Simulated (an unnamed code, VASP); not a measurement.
# AlNi in VASP and in the unnamed code

```
Al Ni
1.0
     2.00855   -2.00852    0.00000
     2.00855    2.00852    0.00000
     0.00000    0.00000    2.97780
Al Ni
1 1
Direct
  0.00000 0.00000 0.00000
  0.50000 0.50000 0.50000
```

Alike in both runs: task single point; functional PBE; k mesh 16 × 16 × 16; occupations gaussian, width 0.15 eV; no spin polarisation.

|  | VASP | unnamed code |
| --- | --- | --- |
| version | VASP 6.6.1 | unnamed code |
| potentials or method | VASP PAW PBE potentials, release 64 (Al, Ni) | scalar-relativistic, plane waves, PAW |
| plane-wave cutoff (eV) | 520 | 520 |
| valence electrons in the cell | 13 | 21 |

|  | VASP | unnamed code | unnamed code less VASP |
| --- | --- | --- | --- |
| gap on the k mesh at the Fermi level (eV) | none | none | - |
| pressure (GPa) | 1.2 | 1.3 | +0.11 |
| traceless stress, the component that is largest in VASP (GPa) | -2.08 | -2.03 | +0.056 |

A gap of «none» marks a metal or a gap that the smearing closes. VASP's potentials hold 13 valence electrons a cell and the unnamed code's 21, so a difference there can come from the potentials and not from the codes. The unnamed code's warnings: near symmetry operations not taken.

Time and hardware:

- unnamed code: 16 s of wall time on 2 threads of an Arm Neoverse N1, started by `dft run input.yaml --threads 2 --pin off --max-ram 4096MiB --backend cpu --events-out ev --progress --plain --runs-dir out`.

Each time is that of a single run on a host shared with other jobs, which can slow it. A run may also have computed things that aren't shown. The unnamed code was a development build.
